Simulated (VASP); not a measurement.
Here is a VASP 6.6.1 calculation.

Contents of INCAR:

```
SYSTEM = Cr
PREC = Accurate
ENCUT = 500
EDIFF = 1E-6
ISMEAR = 0
SIGMA = 0.03
LREAL = .FALSE.
LASPH = .TRUE.
NELM = 200
ALGO = Normal
ISIF = 2
LWAVE = .FALSE.
LCHARG = .FALSE.
ISPIN = 2
MAGMOM = 1.13 -1.13
LORBIT = 11
LMAXMIX = 4
GGA = PE
NBANDS = 23
GGA_COMPAT = .FALSE.
```

The input KPOINTS:

```
Automatic mesh
0
G
  20 20 20
  0 0 0
```

File POSCAR:

```
Cr
1.0
    2.8082636633      0.0000000000      0.0000000000
    0.0000000000      2.8082636633      0.0000000000
    0.0000000000      0.0000000000      2.8082636633
Cr
2
Direct
    0.0000000000      0.0000000000      0.0000000000
    0.5000000000      0.5000000000      0.5000000000
```

Potentials or basis: VASP PAW PBE potentials, release 64 (Cr_pv).

Launch:

```bash
$ cat potpaw_PBE.64/Cr_pv/POTCAR > POTCAR
$ mpirun -np 1 vasp_std > vasp.out
```

**Question.** What does it give for the pressure?

**Answer.** 13.5 GPa.

**Question.** Predict the net moment.

**Answer.** 0.00 μB per cell.

**Question.** What does it give for the band gap on the k mesh?

**Answer.** Zero (filled and empty bands overlap).

Caveat: the cell stands under pressure; an empty level that is flat over the whole mesh can mark a ghost state of the potentials, or a narrow d or f band; the antiferromagnetic order is the one typed at the start, and another may lie lower.

The PBE single point behind this (2 atoms in its input) needed 2.8 min of wall time on one MPI rank of virtual AMD Turin. The machine was shared, so the time is rough.
